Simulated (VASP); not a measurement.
BeTe, 2 atoms in the cell. Symmetry: Fm-3m, No. 225, cubic system. The conventional cell has a = 5.251 Å, b = 5.251 Å, c = 5.251 Å, α = 90.00°, β = 90.00°, γ = 90.00°. Within 3.5 Å of Be (site symmetry m-3m) lie 6 Te at 2.63 Å. Te (site symmetry m-3m) has 6 Be at 2.63 Å within 3.5 Å. 

```yaml
Program: VASP 6.6.1
Task: single point
Functional: PBE
Potentials_or_basis: VASP PAW PBE potentials, release 64 (Be, Te)
Cutoff: 600 eV
k_mesh: 9 × 9 × 9
Occupations: fermi-dirac, width 0.05 eV
Spin: no spin polarisation
Dipole_correction: no
Further_INCAR_settings: ALGO = Normal; EDIFF = 1e-06; NBANDS = 11
```

Potentials or basis: VASP PAW PBE potentials, release 64 (Be, Te).

The run is started by

```sh
$ cat potpaw_PBE.64/Be/POTCAR potpaw_PBE.64/Te/POTCAR > POTCAR
$ mpirun -np 1 vasp_std > vasp.out
```

Hardware: 1 thread of AMD EPYC 7R13 Processor (Zen 3) (shared host).

Question: How long does it take, and how much memory?

Answer: Run time: 11 s on 1 thread of AMD EPYC 7R13 Processor (Zen 3) (shared host), peak memory 0.15 GiB. Counts: scf iterations 11, k points 35.
